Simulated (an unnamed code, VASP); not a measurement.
# One calculation of CsCl, two programs

The input INCAR:

```
SYSTEM = CsCl
PREC = Accurate
ENCUT = 500
EDIFF = 1E-6
ISMEAR = -1
SIGMA = 0.02
LREAL = .False.
LASPH = .True.
NELM = 120
ALGO = Normal
ISIF = 2
LWAVE = .False.
LCHARG = .False.
NBANDS = 15
GGA_COMPAT = .False.
```

The input KPOINTS:

```
regular mesh
0
Gamma
  6 6 6
  0 0 0
```

File POSCAR:

```
CsCl
1.0
    0.0000000000      3.4625617524      3.4625617524
    3.4625617524      0.0000000000      3.4625617524
    3.4625617524      3.4625617524      0.0000000000
Cs Cl
1 1
Direct
    0.0000000000      0.0000000000      0.0000000000
    0.5000000000      0.5000000000      0.5000000000
```

Input for the unnamed code:

```yaml
crystal:
  lattice:
    - [0.0, 3.4625617524, 3.4625617524]
    - [3.4625617524, 0.0, 3.4625617524]
    - [3.4625617524, 3.4625617524, 0.0]
  atoms:
    - { symbol: Cs, position: [0.0, 0.0, 0.0] }
    - { symbol: Cl, position: [0.5, 0.5, 0.5] }
kpoints:
  mp_grid: { grid: [6, 6, 6] }
  band_path:
    path:
      - [0.0, 0.0, 0.0]
      - [0.5, 0.0, 0.5]
      - [0.625, 0.25, 0.625]
      - [0.375, 0.375, 0.75]
      - [0.0, 0.0, 0.0]
      - [0.5, 0.5, 0.5]
      - [0.5, 0.25, 0.75]
      - [0.5, 0.0, 0.5]
    npoints: 5
scf:
  occupations: { method: fermi_dirac, width: 0.02 }
hamiltonian:
  xc: lda
  pseudopotentials: { kind: all_electron, lapw: { basis_error: 0.0005 } }
output:
  forces: true
  stress: true
  eigenvalues: true
```

Change from the starting cell: volume scaled by 0.96.

Alike in both runs: task single point; functional LDA; k mesh 6 × 6 × 6; occupations fermi-dirac, width 0.02 eV; no spin polarisation.

```csv
,VASP,unnamed code
version,VASP 6.6.1,unnamed code
potentials or method,"VASP PAW LDA potentials, release 64 (Cs_sv, Cl), cutoff 500 eV","all-electron LAPW, scalar-relativistic"
```

|  | VASP | unnamed code | unnamed code less VASP |
| --- | --- | --- | --- |
| gap on the k mesh at the Fermi level (eV) | 4.58 | 4.57 | -0.004 |
| pressure (GPa) | -1.3 | -1.3 | -0.02 |

LDA's correlation is that of Perdew and Zunger in VASP and of Perdew and Wang (1992) in the unnamed code. The unnamed code ran all-electron here, and VASP with PAW potentials.

Spin-orbit coupling is off throughout.

Run times:

|  | unnamed code | VASP |
| --- | --- | --- |
| wall time | 6.3 s | not given |
| run on | 1 thread | 1 core |
| processor | Arm Neoverse V1 | Intel Xeon Platinum 8259CL (Skylake/Cascade Lake) |
| launch command | `dft run input.yaml --threads 1 --pin off --max-ram 3072MiB --backend cpu --events-out ev --progress --plain --runs-dir out` | `mpirun -np 1 vasp_std > vasp.out` |

Each time is that of a single run on a shared host, so it is rough. A run may also have computed things that aren't shown. The unnamed code was a development build. These times show the scale of the cost.
